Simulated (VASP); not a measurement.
# CuB16P16 (a cell with a defect) in VASP: further runs, part 2 of 2

VASP 6.6.1.

## 3. Single point, PBE

INCAR reads:

```
SYSTEM = CuB16P16
ALGO     = Normal         ! electronic algorithm
EDIFF    = 1E-6           ! SCF threshold, eV
ENCUT    = 520            ! plane-wave cutoff, eV
GGA      = PE             ! functional
GGA_COMPAT= .False.      
ISIF     = 2              ! what is computed and relaxed
ISMEAR   = -1             ! smearing method
LASPH    = .True.         ! aspherical terms in the spheres
LCHARG   = .False.        ! write CHGCAR
LREAL    = Auto         
LWAVE    = .False.        ! write WAVECAR
NBANDS   = 92             ! bands
NELECT   = 138.0        
NELM     = 120            ! most SCF steps
PREC     = Accurate       ! precision mode
SIGMA    = 0.01           ! smearing width, eV
```

KPOINTS reads:

```
Automatic mesh
0
Gamma
  1 1 1
  0.25 0.25 0.25
```

POSCAR reads:

```
CuB16P16
1.0
   -4.5480984000      4.5480984000     -4.5480984000
    4.5480984000      4.5480984000      4.5480984000
    4.5480984000     -4.5480984000     -4.5480984000
B P Cu
16 16 1
Direct
   -0.0006415868     -0.0011681805     -0.0035161948
   -0.0117463378      0.2381198481      0.7342871034
    0.0002343837      0.4992622851      0.4969217465
    0.0113779420      0.7496695762      0.2458324121
    0.2503349532     -0.0010995804      0.7453717360
    0.2488100301      0.2482517749      0.4955385310
    0.2344235780      0.4904254050      0.2471214123
    0.2450451600      0.7502057343     -0.0084147256
    0.4998032804      0.0044825327      0.5012852185
    0.4997963545      0.2497001824      0.2459339930
    0.4998518722      0.4909858591     -0.0178266811
    0.4997939359      0.7497120115      0.7609065802
    0.7545442508      0.0049398667      0.2463325112
    0.7492706182      0.2483603917     -0.0051614978
    0.7507886153      0.4992433761      0.7465248553
    0.7652000229      0.7557977418      0.5124736307
    0.0043509393      0.0018181225      0.7504478135
   -0.0000024186      0.2499075218      0.4940893539
   -0.0047426415      0.4972619986      0.2458965048
   -0.0004036852      0.7497120115     -0.0061181614
    0.2516530865      0.0017250067      0.4978888539
    0.2467076130      0.2452098442      0.2460287579
    0.2242530637      0.4891183753     -0.0302976075
    0.2472188157      0.7498243662      0.7463643487
    0.4997927266     -0.0018493443      0.2460200729
    0.4998061388      0.2453646342     -0.0070090832
    0.4997997625      0.4967659671      0.7424931703
    0.4998002022      0.7656942954      0.5261802383
    0.7523700455      0.0023927583     -0.0010609929
    0.7479561128      0.2498821266      0.7460444347
    0.7528912523      0.4982944081      0.4991166198
    0.7753706472      0.7646407782      0.2452428250
    0.4998103163      0.6241952681      0.2498439787
```

Potentials or basis: VASP PAW PBE potentials, release 64 (B, P, Cu).

Launch:

```console
cat potpaw_PBE.64/B/POTCAR potpaw_PBE.64/P/POTCAR potpaw_PBE.64/Cu/POTCAR > POTCAR
mpirun -np 1 vasp_std > vasp.out
```

Wall time 2 min (1 thread of Intel Xeon 8481C, shared host); peak memory 0.47 GiB.

It converged, with:

```
Free energy   : -212.1354 eV
Largest force : 0.910 eV/Å
```

Forces on the atoms (eV/Å):
```
B    0.032 -0.002  0.004
B    0.012 -0.009  0.032
B    0.032  0.005 -0.002
B    0.013  0.030 -0.009
B    0.020  0.007  0.002
B    0.028  0.001  0.006
B    0.037 -0.058  0.067
B    0.028  0.015  0.018
B    0.014  0.031  0.030
B   -0.009 -0.031 -0.032
B   -0.045  0.040  0.043
B   -0.017  0.058  0.058
B    0.029  0.018  0.014
B    0.020  0.002  0.008
B    0.029  0.006  0.001
B    0.039  0.068 -0.060
P    0.038  0.022 -0.010
P    0.022  0.008  0.013
P    0.038 -0.012  0.021
P    0.022  0.014  0.009
P    0.028  0.017  0.005
P    0.021 -0.014 -0.002
P    0.048  0.001  0.109
P    0.016  0.023  0.009
P   -0.023 -0.078 -0.079
P    0.007 -0.001 -0.002
P    0.013  0.034  0.034
P    0.057  0.124  0.124
P    0.017  0.010  0.023
P    0.028  0.005  0.016
P    0.021 -0.002 -0.015
P    0.050  0.110  0.002
Cu  -0.665 -0.441 -0.439
```

Levels at points of the mesh, in eV from the Fermi level:
```tsv
k point	band 67	band 68	band 69	band 70	band 71	band 72
(0.25, 0.25, 0.25)	-0.67	-0.32	-0.29	2.31	2.64	2.66
```

Caveat: the k points lie up to 0.98 Å⁻¹ apart, too coarse for converged energies, forces and pressures; the cell carries a net charge on a neutralising background, which shifts energy and pressure; the cell is charged against a uniform background, so pressure and absolute levels hang on convention.

## 4. Single point, LDA

INCAR reads:

```
SYSTEM = CuB16P16
  ALGO = Normal
  EDIFF = 1E-6
  ENCUT = 520
  GGA = CA
  GGA_COMPAT = .FALSE.
  ISIF = 2
  ISMEAR = -1
  LASPH = .TRUE.
  LCHARG = .FALSE.
  LREAL = Auto
  LWAVE = .FALSE.
  NBANDS = 92
  NELECT = 138.0
  NELM = 120
  PREC = Accurate
  SIGMA = 0.01
```

KPOINTS is that of step 3.

POSCAR reads:

```
CuB16P16
1.0
   -4.5480984000      4.5480984000     -4.5480984000
    4.5480984000      4.5480984000      4.5480984000
    4.5480984000     -4.5480984000     -4.5480984000
B P Cu
16 16 1
Direct
   -0.0000941200     -0.0007112700     -0.0034226300
   -0.0149486600      0.2338451900      0.7321061500
   -0.0002966400      0.4991879500      0.4964720700
    0.0145397300      0.7485933900      0.2468491900
    0.2491209600     -0.0019862700      0.7458918300
    0.2503895600      0.2485016400      0.4964693700
    0.2439810600      0.4927795300      0.2456079900
    0.2377196700      0.7485394300     -0.0121164600
    0.4998066600      0.0044287700      0.5014472600
    0.4997970700      0.2633295700      0.2468467700
    0.4997617300      0.4865276800     -0.0121128600
    0.4998020300      0.7485979400      0.7474176200
    0.7618780900      0.0106641600      0.2499841600
    0.7504880700      0.2487003600     -0.0034241800
    0.7492185800      0.4979177500      0.7458895200
    0.7556289900      0.7486024600      0.5014426900
   -0.0000982400     -0.0039112800      0.7470327500
    0.0024450500      0.2512417100      0.4967973400
   -0.0002950100      0.4959904700      0.2469290700
   -0.0028251200      0.7486020900     -0.0058396600
    0.2523107100      0.0012054400      0.4995379000
    0.2471987400      0.2485057200      0.2469310400
    0.2202964600      0.4691097700     -0.0192906700
    0.2479190600      0.7485970700      0.7435697300
    0.4998341900      0.0281031800      0.2602467200
    0.4998038000      0.2459721700     -0.0058398300
    0.4998008000      0.4967141300      0.7435643900
    0.4998041500      0.7485987300      0.4960765700
    0.7516860100      0.0004834700     -0.0045446100
    0.7472950400      0.2486997300      0.7470361300
    0.7524045700      0.5011066200      0.4995348300
    0.7793148000      0.7486388100      0.2602475700
    0.4998059200      0.7485969800      0.1605959800
```

Potentials or basis: VASP PAW LDA potentials, release 64 (B, P, Cu).

Launch:

```console
cat potpaw_LDA.64/B/POTCAR potpaw_LDA.64/P/POTCAR potpaw_LDA.64/Cu/POTCAR > POTCAR
mpirun -np 1 vasp_std > vasp.out
```

It used 110 s of CPU time on 1 thread of Intel Xeon 8481C, with other jobs on the host.

Results (log left out):

```
Free energy   : -236.8271 eV
Largest force : 0.229 eV/Å
```

Forces on the atoms (eV/Å):
```
B    0.001  0.000  0.002
B    0.030  0.024 -0.029
B    0.001  0.002  0.000
B    0.030 -0.029  0.023
B   -0.001  0.000  0.000
B    0.001  0.002 -0.001
B   -0.012 -0.002  0.012
B   -0.023  0.025 -0.103
B    0.001  0.012  0.011
B   -0.022 -0.028 -0.030
B    0.102  0.025  0.023
B    0.001  0.000  0.000
B   -0.024 -0.104  0.025
B   -0.001  0.000  0.000
B    0.002  0.000  0.002
B   -0.012  0.012 -0.002
P   -0.011 -0.009  0.008
P   -0.013 -0.006  0.013
P   -0.011  0.008 -0.008
P   -0.013  0.012 -0.005
P   -0.010  0.010 -0.008
P    0.008  0.008  0.010
P    0.101  0.178 -0.101
P    0.009 -0.009  0.005
P   -0.177 -0.102 -0.101
P    0.006  0.012  0.012
P   -0.006 -0.009 -0.010
P   -0.031  0.030  0.030
P    0.009  0.005 -0.009
P   -0.010 -0.009  0.010
P    0.008  0.010  0.009
P    0.099 -0.101  0.179
Cu  -0.031  0.032  0.033
```

Levels at points of the mesh, in eV from the Fermi level:
| k point | band 66 | band 67 | band 68 | band 69 | band 70 | band 71 | band 72 | band 73 |
| --- | --- | --- | --- | --- | --- | --- | --- | --- |
| (0.25, 0.25, 0.25) | -0.61 | -0.59 | -0.28 | -0.28 | 2.32 | 2.65 | 2.67 | 2.67 |

Caveat: the k points lie up to 0.98 Å⁻¹ apart, too coarse for converged energies, forces and pressures; the cell carries a net charge on a neutralising background, which shifts energy and pressure; the cell is charged against a uniform background, so pressure and absolute levels hang on convention.
